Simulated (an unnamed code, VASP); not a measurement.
# Hg: VASP beside the unnamed code

Contents of INCAR:

```
SYSTEM = Hg
ALGO = Normal
EDIFF = 1E-7
ENCUT = 520
GGA = CA
ISIF = 2
ISMEAR = -1
LASPH = .TRUE.
LCHARG = .FALSE.
LREAL = .FALSE.
LWAVE = .FALSE.
NBANDS = 25
NELM = 100
PREC = Accurate
SIGMA = 0.1
```

File KPOINTS:

```
k-points
0
G
  9 9 14
  0 0 0
```

File POSCAR:

```
Hg
1.0
    5.0975503006      0.0000000000      0.0000000000
   -2.5487751503      4.4146080574      0.0000000000
    0.0000000000      0.0000000000      2.9047723765
Hg
3
Direct
    0.0000000000      0.0000000000      0.0000000000
    0.3333333333      0.6666666667      0.5000000000
    0.6666666667      0.3333333333      0.5000000000
```

Input for the unnamed code:

```yaml
crystal:
  lattice:
    - [5.0975503006, 0.0, 0.0]
    - [-2.5487751503, 4.4146080574, 0.0]
    - [0.0, 0.0, 2.9047723765]
  atoms:
    - { symbol: Hg, position: [0.0, 0.0, 0.0] }
    - { symbol: Hg, position: [0.3333333333, 0.6666666667, 0.5] }
    - { symbol: Hg, position: [0.6666666667, 0.3333333333, 0.5] }
hamiltonian:
  xc: lda
  pseudopotentials:
    kind: paw
    paw:
      Hg: "pseudopotentials/Hg.paw"
basis:
  ecutwfc: 420
  fft_grid_basis: typed
kpoints:
  mp_grid: { grid: [9, 9, 14], shift: [0, 0, 0] }
magnetization:
  spin_polarized: false
scf:
  occupations: { method: fermi_dirac, width: 0.1 }
output:
  stress: true
```

Alike in both runs: task single point; functional LDA; k mesh 9 × 9 × 14; occupations fermi-dirac, width 0.1 eV; no spin polarisation.

|  | VASP | unnamed code |
| --- | --- | --- |
| version | VASP 6.6.1 | unnamed code |
| potentials or method | VASP PAW LDA potentials, release 64 (Hg) | plane waves (420 eV) with PAW, scalar-relativistic |
| plane-wave cutoff (eV) | 520 | 420 |
| valence electrons in the cell | 36 | 60 |

|  | VASP | unnamed code | unnamed code less VASP |
| --- | --- | --- | --- |
| pressure (GPa) | 3.1 | 2.3 | -0.77 |
| traceless stress, the component that is largest in VASP (GPa) | 0.38 | 0.23 | -0.152 |

The unnamed code warns that its potentials were made for another functional, while VASP's fit it. LDA's correlation is that of Perdew and Zunger in VASP and of Perdew and Wang (1992) in the unnamed code. VASP's potentials hold 36 valence electrons a cell and the unnamed code's 60, so a difference there can come from the potentials and not from the codes.

Neither program's run includes spin-orbit coupling.
